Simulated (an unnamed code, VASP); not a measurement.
## Ti: VASP beside the unnamed code

```xyz
8
Lattice="4.0600 -4.0600 0.0000 4.0600 0.0000 4.0600 0.0000 -4.0600 4.0600" Properties=species:S:1:pos:R:3 pbc="T T T"
Ti    1.9876   -2.0724    0.0000
Ti    2.0300   -4.0600    2.0300
Ti    4.0600   -2.0300    2.0300
Ti    4.0600   -4.0600    4.0600
Ti    0.0000    0.0000    0.0000
Ti    0.0000   -2.0300    2.0300
Ti    2.0300    0.0000    2.0300
Ti    2.0300   -2.0300    4.0600
```

Alike in both runs: task single point; functional r2SCAN; k mesh 10 × 10 × 10; occupations gaussian, width 0.15 eV; no spin polarisation.

|  | VASP | unnamed code |
| --- | --- | --- |
| version | VASP 6.6.1 | unnamed code |
| potentials or method | VASP PAW PBE potentials, release 64 (Ti_sv) | scalar-relativistic, plane waves, PAW |
| plane-wave cutoff (eV) | 550 | 500 |
| valence electrons in the cell | 96 | 96 |

The unnamed code gave:

- gap on the k mesh at the Fermi level (eV): none
- pressure (GPa): 4.4
- rms of the force components (eV/Å): 0.066

Question: Estimate VASP's values.

Answer: gap on the k mesh at the Fermi level (eV): none; pressure (GPa): 4.9; rms of the force components (eV/Å): 0.068.

VASP's potentials were made for PBE, not for r2SCAN. Atom by atom the forces differ by 0.002 eV/Å (rms over components). A gap of «none» marks a metal or a gap that the smearing closes. With one functional, cell and mesh, what is left measures potentials, basis and numerics.

How long it took:

|  | VASP | unnamed code |
| --- | --- | --- |
| wall time | not given | 96 s |
| run on | 4 cores (one MPI rank each) | 2 threads |
| processor | Intel Xeon 6975P-C (Granite Rapids) | Intel Xeon Platinum 8375C (Ice Lake) |
| launch command | `mpirun -np 4 vasp_std > vasp.out` | `dft run input.yaml --threads 2 --pin off --max-ram 5120MiB --backend cpu --events-out ev --progress --plain --runs-dir out` |

Each run was timed once on a host shared with other jobs, which can slow it. A time includes anything else that the run computed. The unnamed code was a development build. These times show the scale of the cost.
